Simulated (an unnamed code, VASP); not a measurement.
**Two plane-wave programs on MoSe2**

INCAR

```
  ALGO = Normal
  DIPOL = 0.5 0.5 0.500
  EDIFF = 1E-6
  ENCUT = 400
  GGA = PE
  GGA_COMPAT = F
  IDIPOL = 3
  ISIF = 2
  ISMEAR = 0
  IVDW = 12
  LASPH = T
  LCHARG = F
  LDIPOL = T
  LREAL = F
  LWAVE = F
  NBANDS = 20
  NELM = 120
  NELMDL = -8
  PREC = Accurate
  SIGMA = 0.02
```

The input KPOINTS:

```
k-points
0
Gamma
  9 9 1
```

POSCAR

```
MoSe2
1.0
    3.2380000000      0.0000000000      0.0000000000
   -1.6190000000      2.8041902575      0.0000000000
    0.0000000000      0.0000000000     32.6832869434
Se Mo
2 1
Direct
    0.3333333333      0.6666666667      0.4514010548
    0.3333333333      0.6666666667      0.5485761035
    0.0000000000      0.0000000000      0.4999876968
```

Input for the unnamed code:

```yaml
crystal:
  lattice:
    - [3.238, 0.0, 0.0]
    - [-1.619, 2.8041902575, 0.0]
    - [0.0, 0.0, 32.6832869434]
  atoms:
    - { symbol: Se, position: [0.3333333333, 0.6666666667, 0.4514010548] }
    - { symbol: Mo, position: [0.0, 0.0, 0.4999876968] }
    - { symbol: Se, position: [0.3333333333, 0.6666666667, 0.5485761035] }
  periodic: [true, true, false]
basis:
  ecutwfc: 420
kpoints:
  mp_grid: { grid: [9, 9, 1] }
hamiltonian:
  xc: pbe
  pseudopotentials: { kind: paw, paw: { folder: soft_1 } }
  dispersion: d3bj
scf:
  occupations: { method: gaussian, width: 0.02 }
output:
  forces: true
  stress: true
  eigenvalues: true
```

Alike in both runs: task single point; functional PBE; dispersion D3(BJ); k mesh 9 × 9 × 1; occupations gaussian, width 0.02 eV; no spin polarisation.

|  | VASP | unnamed code |
| --- | --- | --- |
| version | VASP 6.6.1 | unnamed code |
| potentials or method | VASP PAW PBE potentials, release 64 (Se, Mo_sv), cutoff 400 eV | scalar-relativistic, plane waves, PAW |
| valence electrons in the cell | 26 | 46 |

The unnamed code gave:

| Quantity | Value |
| --- | --- |
| gap on the k mesh at the Fermi level (eV) | 1.55 |
| least direct gap on the mesh (eV) | 1.55 |
| rms of the force components (eV/Å) | 0.925 |

Q: What did VASP give for the same quantities?

A: gap on the k mesh at the Fermi level (eV): 1.55; least direct gap on the mesh (eV): 1.55; rms of the force components (eV/Å): 0.951.

VASP's potentials hold 26 valence electrons a cell and the unnamed code's 46, so a difference there can come from the potentials and not from the codes. The unnamed code's warnings: structure snapped to symmetry.

Cost of the runs:

|  | unnamed code | VASP |
| --- | --- | --- |
| wall time | 11 s | not given |
| run on | 2 threads | 1 core |
| processor | Arm Neoverse N1 | AMD EPYC 9R45 (Zen 5) |
| launch command | `dft run input.yaml --threads 2 --pin off --max-ram 6144MiB --backend cpu --events-out ev --progress --plain --runs-dir out` | `mpirun -np 1 vasp_std > vasp.out` |

Each run was timed once on a shared host, so it is rough. A run may also have computed things that aren't shown. The unnamed code was a development build. These times show the scale of the cost.
